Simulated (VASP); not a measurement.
Input of a VASP 6.6.1 run:

File INCAR:

```
PREC = Accurate ; ENCUT = 500
EDIFF = 1E-6 ; ISMEAR = 0
SIGMA = 0.01 ; LREAL = F
LASPH = T ; NELM = 120
ALGO = Normal ; ISIF = 2
LWAVE = F ; LCHARG = T
GGA = PS ; LELF = T
LVHAR = T ; NBANDS = 16
GGA_COMPAT = F
```

The input KPOINTS:

```
regular mesh
0
Gamma
  10 10 10
```

File POSCAR:

```
InAs
1.0
    0.0000000000      2.9385323406      2.9385323406
    2.9385323406      0.0000000000      2.9385323406
    2.9385323406      2.9385323406      0.0000000000
In As
1 1
Direct
    0.0000000000      0.0000000000      0.0000000000
    0.2500000000      0.2500000000      0.2500000000
```

Potentials or basis: VASP PAW PBE potentials, release 64 (In_d, As).

Run with:

```sh
$ cat potpaw_PBE.64/In_d/POTCAR potpaw_PBE.64/As/POTCAR > POTCAR
$ mpirun -np 1 vasp_std > vasp.out
```

Q: What does it give for the pressure?

A: 7.6 GPa.

Q: Estimate the band gap on the k mesh.

A: 0.15 eV.

Caveat: the cell stands under pressure; semilocal functionals underestimate gaps, and a narrow one can read as zero; the PAW data sets were made with another functional, which shifts forces and pressure a little; spin-orbit coupling is left out, which moves the levels of the heavy elements.

Timing: the PBEsol single point behind this (2 atoms in its input) took 34 s on one MPI rank of Intel Xeon 8481C. The host was shared, so the time is rough.
